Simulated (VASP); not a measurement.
# GaN (P6_3mc) in VASP: a series of runs, part 2 of 2

VASP 6.6.1. Earlier steps stand in the parts before.

## Step 4: Single point, PBE

The input, INCAR:

```
SYSTEM = GaN
PREC = Accurate
ENCUT = 600
EDIFF = 1E-6
ISMEAR = 0
SIGMA = 0.01
LREAL = .FALSE.
LASPH = .TRUE.
NELM = 120
ALGO = Normal
ISIF = 2
LWAVE = .FALSE.
LCHARG = .TRUE.
GGA = PE
LELF = .TRUE.
LVHAR = .TRUE.
NBANDS = 26
GGA_COMPAT = .FALSE.
```

The input, KPOINTS:

```
regular mesh
0
G
  9 9 6
  0 0 0
```

The input, POSCAR:

```
GaN
1.0
    3.1900000000      0.0000000000      0.0000000000
   -1.5950000000      2.7626210381      0.0000000000
    0.0000000000      0.0000000000      5.1890000000
Ga N
2 2
Direct
    0.6666666700      0.3333333300      0.0000000000
    0.3333333300      0.6666666700      0.5000000000
    0.6666666700      0.3333333300      0.3770000000
    0.3333333300      0.6666666700      0.8770000000
```

Potentials or basis: VASP PAW PBE potentials, release 64 (Ga_d, N).

Command:

```bash
cat potpaw_PBE.64/Ga_d/POTCAR potpaw_PBE.64/N/POTCAR > POTCAR
mpirun -np 1 vasp_std > vasp.out
```

OUTCAR:

```text
SYSTEM = GaN
   PREC = Accurate
   ENCUT = 600
   EDIFF = 1E-6
   ISMEAR = 0
   LREAL = .FALSE.
   LASPH = .TRUE.
   NELM = 120
   ISIF = 2
   GGA = PE

 ion  position               nearest neighbor table
   1  0.667  0.333  0.000-   4 1.95   4 1.95   4 1.95   3 1.96
   2  0.333  0.667  0.500-   3 1.95   3 1.95   3 1.95   4 1.96
   3  0.667  0.333  0.377-   2 1.95   2 1.95   2 1.95   1 1.96
   4  0.333  0.667  0.877-   1 1.95   1 1.95   1 1.95   2 1.96

  LATTYP: Found a hexagonal cell.
 ALAT       =     3.1900000000
 C/A-ratio  =     1.6266457680

  Lattice vectors:

 A1 = (   3.1900000000,   0.0000000000,   0.0000000000)
 A2 = (  -1.5950000000,   2.7626210381,   0.0000000000)
 A3 = (   0.0000000000,   0.0000000000,   5.1890000000)

Analysis of symmetry for initial positions (statically):
=====================================================================
 Subroutine PRICEL returns:
 Original cell was already a primitive cell.

 Routine SETGRP: Setting up the symmetry group for a
 hexagonal supercell.

 Subroutine GETGRP returns: Found 12 space group operations
 (whereof  6 operations were pure point group operations)
 out of a pool of 24 trial point group operations.

The static configuration has the point symmetry C_3v.
 The point group associated with its full space group is C_6v.

Analysis of symmetry for dynamics (positions and initial velocities):
=====================================================================
 Subroutine PRICEL returns:
 Original cell was already a primitive cell.

 Routine SETGRP: Setting up the symmetry group for a
 hexagonal supercell.

 Subroutine GETGRP returns: Found 12 space group operations
 (whereof  6 operations were pure point group operations)
 out of a pool of 24 trial point group operations.
[... 121 lines left out ...]
   ISMEAR =     0;   SIGMA  =   0.01  broadening in eV -4-tet -1-fermi 0-gaus
   EFERMI_NEDOS =   21; number of points for ismear=-14 and -15
   IALGO  =     38    algorithm
   IMIX   =      4    mixing-type and parameters
     AMIX     =   0.40;   BMIX     =  1.00
     AMIX_MAG =   1.60;   BMIX_MAG =  1.00
  volume/ion in A,a.u.               =      11.43        77.15
  Fermi-wavevector in a.u.,A,eV,Ry     =   1.511624  2.856555 31.089409  2.285007
  Thomas-Fermi vector in A             =   2.621656
   LORBIT       =      0    0 simple, 1 ext, 2 COOP (PROOUT), +10 PAW based schemes
   GGA     = PE    functional components
   LHFCALC =     F    Hartree Fock is set to
   AEXX    =    0.0000 exact exchange contribution
   IVDW    =     0    specifies the selected vdW correction
   LEPSILON=     F    determine dielectric tensor
   LRPA    =     F    only Hartree local field effects (RPA)
 non-spin polarized calculation
 Gauss-broadening in eV      SIGMA  =   0.01
  energy-cutoff  :      600.00
  volume of cell :       45.73
 maximum number of plane-waves:      1542
 NGX is ok and might be reduce to    28

 number of electron      35.9999996 magnetization

 Free energy of the ion-electron system (eV)
  ---------------------------------------------------
  ext. energy  EPLUGINS =         0.00000000
  ---------------------------------------------------
  free energy    TOTEN  =       -24.30885759 eV

  energy without entropy =      -24.30885759  energy(sigma->0) =      -24.30885759

 E-fermi :   5.4405     XC(G=0): -11.6645

 val. band max:        5.3057535942   @ k =   0.0000   0.0000   0.0000
 cond. band min:       7.2161610279   @ k =   0.0000   0.0000   0.0000
 fundamental gap:      1.9104074338
 Fermi energy:         5.4405177509

 k-point     1 :       0.0000    0.0000    0.0000
  band No.  band energies     occupation
      1     -10.6634      2.00000
      2      -9.7456      2.00000
      3      -8.1286      2.00000
      4      -8.1139      2.00000
      5      -8.1139      2.00000
      6      -8.0527      2.00000
[... 685 lines left out ...]
     25      18.3395      0.00000
     26      18.4055      0.00000

 [... further k-points ...]

------------------------ aborting loop because EDIFF is reached ----------------------------------------

  FORCE on cell =-STRESS in cart. coord.  units (eV):
  Direction    XX          YY          ZZ          XY          YZ          ZX
  --------------------------------------------------------------------------------------
  -------------------------------------------------------------------------------------
  Total        1.4152308      1.4152308      1.5359745      0.0000000      0.0000000      0.0000000
  in kB       49.5840700     49.5840700     53.8144526      0.0000000      0.0000000      0.0000000
  external PRESSURE =      50.9941975 kB  Pullay stress =       0.0000000 kB

 VOLUME and BASIS-vectors are now :
 -----------------------------------------------------------------------------
  energy-cutoff  :      600.00
  volume of cell :       45.73
      direct lattice vectors                 reciprocal lattice vectors
     3.190000000  0.000000000  0.000000000     0.313479624  0.180987545  0.000000000
    -1.595000000  2.762621038  0.000000000     0.000000000  0.361975090  0.000000000
     0.000000000  0.000000000  5.189000000     0.000000000  0.000000000  0.192715359

 POSITION                                       TOTAL-FORCE (eV/Angst)
 -----------------------------------------------------------------------------------
      1.59500      0.92087      0.00000        -0.000000     -0.000000      0.005739
     -0.00000      1.84175      2.59450         0.000000     -0.000000      0.005739
      1.59500      0.92087      1.95625         0.000000     -0.000000     -0.005739
     -0.00000      1.84175      4.55075         0.000000      0.000000     -0.005739
 -----------------------------------------------------------------------------------
    total drift:                                0.000002     -0.000002     -0.000446

  FREE ENERGIE OF THE ION-ELECTRON SYSTEM (eV)
  ---------------------------------------------------
  free  energy   TOTEN  =       -24.3088575937 eV

  energy  without entropy=      -24.3088575937  energy(sigma->0) =      -24.30885759
```

OSZICAR:

```text
N       E                     dE             d eps       ncg     rms          rms(c)
DAV:   1     0.294285922872E+03    0.29429E+03   -0.19189E+04  2706   0.281E+03
DAV:   2     0.106192402427E+02   -0.28367E+03   -0.26657E+03  2680   0.520E+02
DAV:   3    -0.269415572258E+02   -0.37561E+02   -0.37019E+02  2978   0.151E+02
DAV:   4    -0.282970680662E+02   -0.13555E+01   -0.13495E+01  2950   0.306E+01
DAV:   5    -0.283240913144E+02   -0.27023E-01   -0.27004E-01  3034   0.408E+00    0.109E+01
DAV:   6    -0.242244319818E+02    0.40997E+01   -0.10069E+01  4156   0.496E+01    0.301E+00
DAV:   7    -0.243271197658E+02   -0.10269E+00   -0.14609E+00  2642   0.957E+00    0.269E+00
DAV:   8    -0.243228967008E+02    0.42231E-02   -0.14923E-01  4142   0.526E+00    0.799E-01
DAV:   9    -0.243083379294E+02    0.14559E-01   -0.48725E-02  4062   0.376E+00    0.346E-01
DAV:  10    -0.243088906777E+02   -0.55275E-03   -0.44150E-03  2642   0.451E-01    0.589E-02
DAV:  11    -0.243088579547E+02    0.32723E-04   -0.41756E-04  3748   0.380E-01    0.406E-02
DAV:  12    -0.243088570869E+02    0.86784E-06   -0.47427E-05  2826   0.577E-02    0.249E-02
DAV:  13    -0.243088574860E+02   -0.39910E-06   -0.27458E-05  3700   0.541E-02    0.197E-02
DAV:  14    -0.243088575937E+02   -0.10770E-06   -0.43804E-06  2590   0.161E-02
   1 F= -.24308858E+02 E0= -.24308858E+02  d E =-.310158E-83
```

stdout:

```text
POSCAR found type information on POSCAR GaN
 POSCAR found :  2 types and       4 ions
 scaLAPACK will be used
 LDA part: xc-table for (Slater+PW92), standard interpolation
 POSCAR, INCAR and KPOINTS ok, starting setup
 FFT: planning ... GRIDC
 FFT: planning ... GRID_SOFT
 FFT: planning ... GRID
 WAVECAR not read
 entering main loop
```

Run time: 54 s. Hardware: 1 thread of Intel Xeon 8481C, shared host; peak memory 0.21 GiB.

What came out:

* Free energy: -24.3089 eV
* Pressure: 5.1 GPa
* Largest force: 0.006 eV/Å
* Band gap on the k mesh: 1.91 eV

Forces on the atoms (eV/Å):
```
Ga   0.000  0.000  0.006
Ga   0.000  0.000  0.006
N    0.000  0.000 -0.006
N    0.000  0.000 -0.006
```

Levels at points of the mesh, in eV from the valence-band top:
```
           k point  band 16  band 17  band 18  band 19  band 20  band 21
(0.00, 0.00, 0.00)    -0.03     0.00     0.00     1.91     4.24     9.20
(0.00, 0.00, 0.50)    -0.53    -0.53    -0.53     4.24     4.24     8.47
```

Caveat: the cell stands under pressure. Expect the measured gap to be larger: semilocal functionals such as PBE lack the derivative discontinuity.

## Step 5: The runs side by side

```tsv
cell	gap on the mesh (eV)	pressure (GPa)	largest force (eV/Å)
as given, atomic positions A	1.90	5.1	0.12
as given, atomic positions B	1.92	5.1	0.06
as given, atomic positions C	1.91	5.1	0.01
```

Alike in all rows: task single point; level PBE; potentials or basis VASP PAW PBE potentials, release 64 (Ga_d, N); no spin polarisation; k mesh 9 × 9 × 6; cutoff (eV) 600; smearing gaussian 0.01 eV.

Caveats: the cell stands under pressure.

Absolute energies hang on the potentials; compare differences alone.
